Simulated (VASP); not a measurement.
# Al (P6_3/mmc) in VASP: a series of runs

The runs below take Al through relaxation of cell and atoms, single point, with r2SCAN.

Program: VASP 6.6.1. These are calculated values, not measurements. Logs are shortened: lines on timing, memory, paths and dates and some standing lists are left out, and cuts for length are marked.

### Step 1. The cell of the first run

The structure is hexagonal, space group P6_3/mmc (No. 194). The conventional cell has a = 2.860 Å, b = 2.860 Å, c = 4.670 Å, α = 90.00°, β = 90.00°, γ = 120.00°. Within 3.8 Å of Al (site symmetry -6m2) lie 12 Al at 2.86 Å.

This isn't the form of Al at room conditions, which is fcc.

### Step 2. Relaxation of cell and atoms, r2SCAN, target pressure 60 GPa, at which the enthalpy is minimised

File POSCAR:

```
Al
1.0
    2.8600000000      0.0000000000      0.0000000000
   -1.4300000000      2.4768326548      0.0000000000
    0.0000000000      0.0000000000      4.6703800000
Al
2
Direct
    0.3333333333      0.6666666667      0.2500000000
    0.6666666667      0.3333333333      0.7500000000
```

File INCAR.step1:

```
SYSTEM = Al
ALGO     = Normal         ! electronic algorithm
EDIFF    = 1E-5           ! SCF threshold, eV
EDIFFG   = -0.005         ! ionic threshold
ENCUT    = 550            ! plane-wave cutoff, eV
GGA      = PE             ! functional
GGA_COMPAT= .FALSE.      
IBRION   = 2              ! ionic algorithm
ISIF     = 3              ! what is computed and relaxed
ISMEAR   = -1             ! smearing method
LASPH    = .TRUE.         ! aspherical terms in the spheres
LCHARG   = .FALSE.        ! write CHGCAR
LREAL    = .FALSE.        ! projectors in reciprocal space
LWAVE    = .TRUE.         ! write WAVECAR
NELM     = 120            ! most SCF steps
NELMIN   = 4            
NSW      = 100            ! ionic steps
PREC     = Accurate       ! precision mode
SIGMA    = 0.1            ! smearing width, eV
```

File INCAR.step2:

```
SYSTEM = Al
ALGO     = Normal         ! electronic algorithm
EDIFF    = 1E-7           ! SCF threshold, eV
EDIFFG   = -0.02          ! ionic threshold
ENCUT    = 550            ! plane-wave cutoff, eV
GGA_COMPAT= .FALSE.      
IBRION   = 2              ! ionic algorithm
ISIF     = 3              ! what is computed and relaxed
ISMEAR   = -1             ! smearing method
ISTART   = 1            
LASPH    = .TRUE.         ! aspherical terms in the spheres
LCHARG   = .FALSE.        ! write CHGCAR
LMIXTAU  = .TRUE.       
LREAL    = .FALSE.        ! projectors in reciprocal space
LWAVE    = .FALSE.        ! write WAVECAR
METAGGA  = R2SCAN         ! meta-GGA
NELM     = 120            ! most SCF steps
NELMIN   = 4            
NSW      = 60             ! ionic steps
PREC     = Accurate       ! precision mode
PSTRESS  = 600.0        
SIGMA    = 0.1            ! smearing width, eV
```

File KPOINTS:

```
k-points
0
G
  9 9 5
  0 0 0
```

Potentials or basis: VASP PAW PBE potentials, release 64 (Al).

On the command line:

```sh
$ cat potpaw_PBE.64/Al/POTCAR > POTCAR
$ cp INCAR.step1 INCAR
$ mpirun -np 1 vasp_std > vasp.out
$ cp INCAR.step2 INCAR
$ mpirun -np 1 vasp_std > vasp.out
```

OUTCAR:

```text
SYSTEM = Al
   EDIFF = 1E-7
   EDIFFG = -0.02
   ENCUT = 550
   IBRION = 2
   ISIF = 3
   ISMEAR = -1
   ISTART = 1
   LASPH = .TRUE.
   LREAL = .FALSE.
   METAGGA = R2SCAN
   NELM = 120
   NELMIN = 4
   NSW = 60
   PREC = Accurate
   PSTRESS = 600.0

 ion  position               nearest neighbor table
   1  0.333  0.667  0.250-   2 2.86   2 2.86   2 2.86   2 2.86   2 2.86   2 2.86
   2  0.667  0.333  0.750-   1 2.86   1 2.86   1 2.86   1 2.86   1 2.86   1 2.86

  LATTYP: Found a hexagonal cell.
 ALAT       =     2.8600000000
 C/A-ratio  =     1.6330000000

  Lattice vectors:

 A1 = (   2.8600000000,   0.0000000000,   0.0000000000)
 A2 = (  -1.4300000000,   2.4768326548,   0.0000000000)
 A3 = (   0.0000000000,   0.0000000000,   4.6703800000)

Analysis of symmetry for initial positions (statically):
=====================================================================
 Subroutine PRICEL returns:
 Original cell was already a primitive cell.

 Routine SETGRP: Setting up the symmetry group for a
 hexagonal supercell.

 Subroutine GETGRP returns: Found 24 space group operations
 (whereof 12 operations were pure point group operations)
 out of a pool of 24 trial point group operations.

The static configuration has the point symmetry D_3d.
 The point group associated with its full space group is D_6h.

Analysis of symmetry for dynamics (positions and initial velocities):
=====================================================================
 Subroutine PRICEL returns:
 Original cell was already a primitive cell.

 Routine SETGRP: Setting up the symmetry group for a
 hexagonal supercell.

 Subroutine GETGRP returns: Found 24 space group operations
 (whereof 12 operations were pure point group operations)
 out of a pool of 24 trial point group operations.

The dynamic configuration has the point symmetry D_3d.
 The point group associated with its full space group is D_6h.

 Subroutine INISYM returns: Found 24 space group operations
 (whereof 12 operations are pure point group operations),
 and found     1 'primitive' translations

----------------------------------------------------------------------------------------

                                     Primitive cell

  volume of cell :      33.0838

  direct lattice vectors                    reciprocal lattice vectors
     2.860000000  0.000000000  0.000000000     0.349650350  0.201870723  0.000000000
    -1.430000000  2.476832655  0.000000000     0.000000000  0.403741447  0.000000000
     0.000000000  0.000000000  4.670380000     0.000000000  0.000000000  0.214115340

  length of vectors
     2.860000000  2.860000000  4.670380000     0.403741447  0.403741447  0.214115340

  position of ions in fractional coordinates (direct lattice)
     0.333333333  0.666666667  0.250000000
     0.666666667  0.333333333  0.750000000

  ion indices of the primitive-cell ions
   primitive index   ion index
                 1           1
                 2           2

----------------------------------------------------------------------------------------

 KPOINTS: k-points

Automatic generation of k-mesh.
 Grid dimensions read from file:
 generate k-points for:    9    9    5

 Generating k-lattice:

  Cartesian coordinates                     Fractional coordinates (reciprocal lattice)
     0.038850039  0.022430080  0.000000000     0.111111111 -0.000000000  0.000000000
     0.000000000  0.044860161  0.000000000     0.000000000  0.111111111  0.000000000
     0.000000000  0.000000000  0.042823068     0.000000000  0.000000000  0.200000000

  Length of vectors
     0.044860161  0.044860161  0.042823068

  Shift w.r.t. Gamma in fractional coordinates (k-lattice)
     0.000000000  0.000000000  0.000000000

 Subroutine IBZKPT returns following result:
 ===========================================

 Found     36 irreducible k-points:

 Following reciprocal coordinates:
            Coordinates               Weight
  0.000000  0.000000  0.000000      1.000000
  0.111111  0.000000  0.000000      6.000000
  0.222222  0.000000  0.000000      6.000000
  0.333333 -0.000000  0.000000      6.000000
  0.444444  0.000000  0.000000      6.000000
  0.111111  0.111111  0.000000      6.000000
[... 16 lines left out ...]
  0.333333  0.222222  0.200000     24.000000
  0.333333  0.333333  0.200000      4.000000
 [... further k-points ...]
   k-points           NKPTS =     36   k-points in BZ     NKDIM =     36   number of bands    NBANDS=      7
   number of dos      NEDOS =    301   number of ions     NIONS =      2
   total plane-waves  NPLWV =  20736
   dimension x,y,z NGX =    24 NGY =   24 NGZ =   36
   dimension x,y,z NGXF=    48 NGYF=   48 NGZF=   72
   ions per type =               2
   NGX,Y,Z   is equivalent  to a cutoff of  13.95, 13.95, 12.81 a.u.
   NGXF,Y,Z  is equivalent  to a cutoff of  27.90, 27.90, 25.63 a.u.
 SYSTEM =  Al
   PREC   = accura    normal or accurate (medium, high low for compatibility)
[... 48 lines left out ...]

 number of electron       6.0000000 magnetization

 Free energy of the ion-electron system (eV)
  ---------------------------------------------------
  ext. energy  EPLUGINS =         0.00000000
  ---------------------------------------------------
  free energy    TOTEN  =       -13.39676028 eV

  energy without entropy =      -13.36977801  energy(sigma->0) =      -13.38326915

 E-fermi :   8.0159     XC(G=0): -10.9063

 val. band max:        7.7901674312   @ k =   0.3333   0.2222   0.2000
 cond. band min:       8.0763253575   @ k =   0.2222   0.2222   0.0000
 fundamental gap:      0.2861579263
 Fermi energy:         8.0158925872

 k-point     1 :       0.0000    0.0000    0.0000
  band No.  band energies     occupation
      1      -3.8397      2.00000
      2       2.9965      2.00000
      3       3.4594      2.00000
      4      19.3002      0.00000
      5      19.3002      0.00000
      6      19.6256      0.00000
      7      20.7641      0.00000
[... 221 lines left out ...]
 k-point    24 :       0.3333    0.3333    0.2000
  band No.  band energies     occupation
      1       4.6493      2.00000
      2       4.6493      2.00000
      3       4.8074      2.00000
      4       8.8455      0.00050
      5       9.0207      0.00009
      6       9.0207      0.00009
      7      14.6348      0.00000

 [... further k-points ...]

------------------------ aborting loop because EDIFF is reached ----------------------------------------

  FORCE on cell =-STRESS in cart. coord.  units (eV):
  Direction    XX          YY          ZZ          XY          YZ          ZX
  --------------------------------------------------------------------------------------
  -------------------------------------------------------------------------------------
  Total       -0.8109743     -0.8109743     -0.0731124      0.0000000      0.0000000      0.0000000
  in kB      -39.2737827    -39.2737827     -3.5406803      0.0000000      0.0000000      0.0000000
  external PRESSURE =    -627.3627486 kB  Pullay stress =     600.0000000 kB
[... 93 lines left out ...]
  FREE ENERGIE OF THE ION-ELECTRON SYSTEM (eV)
  ---------------------------------------------------
  free  energy   TOTEN  =       -12.7774114089 eV

  energy  without entropy=      -12.7437871738  energy(sigma->0) =      -12.76059929

  enthalpy is  TOTEN    =        -3.3774402288 eV   P V=        9.3999711800

[... ionic steps 4 to 7 ...]

--------------------------------------- Ionic step        8  -------------------------------------------

 number of electron       6.0000000 magnetization

------------------------ aborting loop because EDIFF is reached ----------------------------------------

  FORCE on cell =-STRESS in cart. coord.  units (eV):
  Direction    XX          YY          ZZ          XY          YZ          ZX
  --------------------------------------------------------------------------------------
  -------------------------------------------------------------------------------------
  Total        8.4169030      8.4169030      8.4138610      0.0000000      0.0000000      0.0000000
  in kB      587.2739601    587.2739601    587.0617094      0.0000000      0.0000000      0.0000000
  external PRESSURE =     -12.7967902 kB  Pullay stress =     600.0000000 kB
[... 61 lines left out ...]
  enthalpy is  TOTEN    =        -3.5637536005 eV   P V=        8.4987795713

--------------------------------------- Ionic step       10  -------------------------------------------

 number of electron       6.0000000 magnetization

 Free energy of the ion-electron system (eV)
  ---------------------------------------------------
  ext. energy  EPLUGINS =         0.00000000
  ---------------------------------------------------
  free energy    TOTEN  =       -12.12798213 eV

  energy without entropy =      -12.10339941  energy(sigma->0) =      -12.11569077

 E-fermi :  12.4116     XC(G=0): -12.3457

 val. band max:       12.3558883082   @ k =   0.2222   0.2222   0.0000
 cond. band min:      12.4130348526   @ k =   0.3333   0.1111   0.0000
 fundamental gap:      0.0571465443
 Fermi energy:        12.4116019162

 k-point     1 :       0.0000    0.0000    0.0000
  band No.  band energies     occupation
      1      -2.2689      2.00000
      2       5.6330      2.00000
      3       6.9648      2.00000
      4      26.6300      0.00000
      5      26.6300      0.00000
      6      26.8690      0.00000
      7      27.5768      0.00000
[... 221 lines left out ...]
 k-point    24 :       0.3333    0.3333    0.2000
  band No.  band energies     occupation
      1       8.0201      2.00000
      2       8.4945      2.00000
      3       8.4945      2.00000
      4      12.8781      0.01866
      5      14.2307      0.00000
      6      14.2307      0.00000
      7      19.4235      0.00000

 [... further k-points ...]

------------------------ aborting loop because EDIFF is reached ----------------------------------------

  FORCE on cell =-STRESS in cart. coord.  units (eV):
  Direction    XX          YY          ZZ          XY          YZ          ZX
  --------------------------------------------------------------------------------------
  -------------------------------------------------------------------------------------
  Total        8.5613177      8.5613177      8.5544266      0.0000000     -0.0000000      0.0000000
  in kB      599.8799179    599.8799178    599.3970716      0.0000000     -0.0000000      0.0000000
  external PRESSURE =      -0.2810309 kB  Pullay stress =     600.0000000 kB
[... 17 lines left out ...]
  FREE ENERGIE OF THE ION-ELECTRON SYSTEM (eV)
  ---------------------------------------------------
  free  energy   TOTEN  =       -12.1279821298 eV

  energy  without entropy=      -12.1033994142  energy(sigma->0) =      -12.11569077

  enthalpy is  TOTEN    =        -3.5649506888 eV   P V=        8.5630314409

 reached required accuracy - stopping structural energy minimisation
```

It took 3.7 min on 1 thread of Intel Xeon (Emerald Rapids), shared host; peak memory 0.16 GiB.

What came out:

```yaml
Free_energy: -12.1280 eV
Relaxed_volume: 11.43 Å³/atom
Relaxed_cell: a = 2.509 Å, b = 2.509 Å, c = 4.195 Å, α = 90.00°, β = 90.00°, γ = 120.00°
Space_group_after_relaxing_to_0.1_Å: P6_3/mmc (No. 194)
Energy_change_on_relaxing_the_run_minimises_the_enthalpy: +634.4 meV/atom
Ionic_steps: 10
Pressure_after_relaxing: 60.0 GPa
Band_gap_on_the_k_mesh: zero (bands 3 and 4 overlap by 5.70 eV)
```

Step by step:
| step | energy change (eV) | largest force (eV/Å) | pressure (GPa) | volume (Å³) |
| --- | --- | --- | --- | --- |
| 1 | 0.0000 | 0.0000 | -2.74 | 33.08 |
| 2 | 22.7118 | 0.0000 | 843.63 | 10.75 |
| 3 | 0.6194 | 0.0000 | 35.74 | 25.10 |
| 4 | 0.9381 | 0.0000 | 47.70 | 23.87 |
| 5 | 1.3011 | 0.0000 | 60.68 | 22.79 |
| 6 | 1.2338 | 0.0000 | 58.30 | 22.97 |
| 7 | 1.2326 | 0.0000 | 58.68 | 22.96 |
| 8 | 1.2329 | 0.0000 | 58.72 | 22.96 |
| 9 | 1.3342 | 0.0000 | 62.25 | 22.69 |
| 10 | 1.2688 | 0.0000 | 59.97 | 22.87 |

Final structure:
```
Al
1.0
     2.50880    0.00000    0.00000
    -1.25440    2.17269    0.00000
     0.00000    0.00000    4.19492
Al
2
Direct
  0.33333 0.66667 0.25000
  0.66667 0.33333 0.75000
```

Caveat: the cell is relaxed towards a set pressure, so the run minimises the enthalpy, not the energy; the volume moved by over 15 % at a fixed basis, so the end points are rough; the PAW data sets were made with another functional, which shifts forces and pressure a little.

### Step 3. Single point, r2SCAN

This run uses another cell than the first one, of 16.10 Å³/atom.

File POSCAR:

```
Al
1.0
    2.7870753379      0.0000000000      0.0000000000
   -1.3935376689      2.4136780448      0.0000000000
    0.0000000000      0.0000000000      4.7874234599
Al
2
Direct
    0.3333333333      0.6666666667      0.2500000000
    0.6666666667      0.3333333333      0.7500000000
```

File INCAR.step1:

```
PREC = Accurate ; ENCUT = 550
ISMEAR = -1 ; SIGMA = 0.1
LREAL = F ; LASPH = T
NELM = 120 ; NBANDS = 10
GGA = PE ; ALGO = Normal
EDIFF = 1E-5 ; LWAVE = T
LCHARG = F ; GGA_COMPAT = F
```

File INCAR.step2:

```
PREC = Accurate ; ENCUT = 550
EDIFF = 1E-6 ; ISMEAR = -1
SIGMA = 0.1 ; LREAL = F
LASPH = T ; NELM = 120
ALGO = Normal ; ISIF = 2
LWAVE = F ; LCHARG = F
METAGGA = R2SCAN ; LMIXTAU = T
NBANDS = 10 ; ISTART = 1
GGA_COMPAT = F
```

File KPOINTS:

```
regular mesh
0
Gamma
  9 9 5
```

Potentials or basis: VASP PAW PBE potentials, release 64 (Al).

On the command line:

```sh
$ cat potpaw_PBE.64/Al/POTCAR > POTCAR
$ cp INCAR.step1 INCAR
$ mpirun -np 1 vasp_std > vasp.out
$ cp INCAR.step2 INCAR
$ mpirun -np 1 vasp_std > vasp.out
```

It took 27 s on 1 thread of Intel Xeon 8481C, shared host; peak memory 0.16 GiB.

It converged, with:

```
Free energy            : -13.4236 eV
Pressure               : -0.3 GPa
Band gap on the k mesh : zero (bands 3 and 4 overlap by 4.95 eV)
```

Levels at points of the mesh, in eV from the Fermi level:
```csv
k point,band 1,band 2,band 3,band 4,band 5,band 6,band 7,band 8
"(0.00, 0.00, 0.00)",-12.04,-5.41,-5.23,12.07,12.42,12.42,12.45,12.45
```

Caveat: the PAW data sets were made with another functional, which shifts forces and pressure a little.

### Step 4. Single point, r2SCAN

This run uses another cell than the first one, of 11.45 Å³/atom.

File POSCAR:

```
Al
1.0
    2.5100466616      0.0000000000      0.0000000000
   -1.2550233308      2.1737641737      0.0000000000
    0.0000000000      0.0000000000      4.1979078442
Al
2
Direct
    0.3333333333      0.6666666667      0.2500000000
    0.6666666667      0.3333333333      0.7500000000
```

File INCAR.step1:

```
SYSTEM = Al
ALGO = Normal
EDIFF = 1E-5
ENCUT = 550
GGA = PE
GGA_COMPAT = .FALSE.
ISMEAR = -1
LASPH = .TRUE.
LCHARG = .FALSE.
LREAL = .FALSE.
LWAVE = .TRUE.
NBANDS = 10
NELM = 120
PREC = Accurate
SIGMA = 0.1
```

File INCAR.step2:

```
SYSTEM = Al
ALGO = Normal
EDIFF = 1E-6
ENCUT = 550
GGA_COMPAT = .FALSE.
ISIF = 2
ISMEAR = -1
ISTART = 1
LASPH = .TRUE.
LCHARG = .FALSE.
LMIXTAU = .TRUE.
LREAL = .FALSE.
LWAVE = .FALSE.
METAGGA = R2SCAN
NBANDS = 10
NELM = 120
PREC = Accurate
SIGMA = 0.1
```

File KPOINTS:

```
k-points
0
G
  9 9 5
  0 0 0
```

On the command line:

```sh
$ cat potpaw_PBE.64/Al/POTCAR > POTCAR
$ cp INCAR.step1 INCAR
$ mpirun -np 1 vasp_std > vasp.out
$ cp INCAR.step2 INCAR
$ mpirun -np 1 vasp_std > vasp.out
```

It took 19 s on 1 thread of Intel Xeon 8481C, shared host; peak memory 0.13 GiB.

It converged, with:

| Property | Result |
| --- | --- |
| Free energy | -12.1425 eV |
| Pressure | 59.5 GPa |
| Band gap on the k mesh | zero (bands 3 and 4 overlap by 5.69 eV) |

Levels at points of the mesh, in eV from the Fermi level:
```csv
k point,band 1,band 2,band 3,band 4,band 5,band 6,band 7
"(0.00, 0.00, 0.00)",-14.67,-6.77,-5.45,14.21,14.21,14.44,15.15
```

Caveat: the cell stands under pressure; the PAW data sets were made with another functional, which shifts forces and pressure a little.

### Step 5. The runs side by side

| task | cell | gap on the mesh (eV) | pressure (GPa) |
| --- | --- | --- | --- |
| relaxation of cell and atoms | relaxed to 60 GPa from a = 2.860, b = 2.860, c = 4.670 Å, angles 90.0, 90.0, 120.0°, 2 atoms | none | 60.0 |
| single point | a = 2.787, b = 2.787, c = 4.787 Å, angles 90.0, 90.0, 120.0°, 2 atoms | none | -0.3 |
| single point | a = 2.510, b = 2.510, c = 4.198 Å, angles 90.0, 90.0, 120.0°, 2 atoms | none | 59.5 |

Alike in all rows: level r2SCAN; potentials or basis VASP PAW PBE potentials, release 64 (Al); no spin polarisation; k mesh 9 × 9 × 5; cutoff (eV) 550; smearing fermi-dirac 0.1 eV.

Caveats: the PAW data sets were made with another functional, which shifts forces and pressure a little; the cell is relaxed towards a set pressure, so the run minimises the enthalpy, not the energy (at least some runs); the volume moved by over 15 % at a fixed basis, so the end points are rough (at least some runs); the cell stands under pressure (at least some runs).

Total energies depend on the potentials used, so only differences within one code and one set of settings carry meaning.

The gap in the log of VASP goes by the Fermi energy; the results here count the filled bands.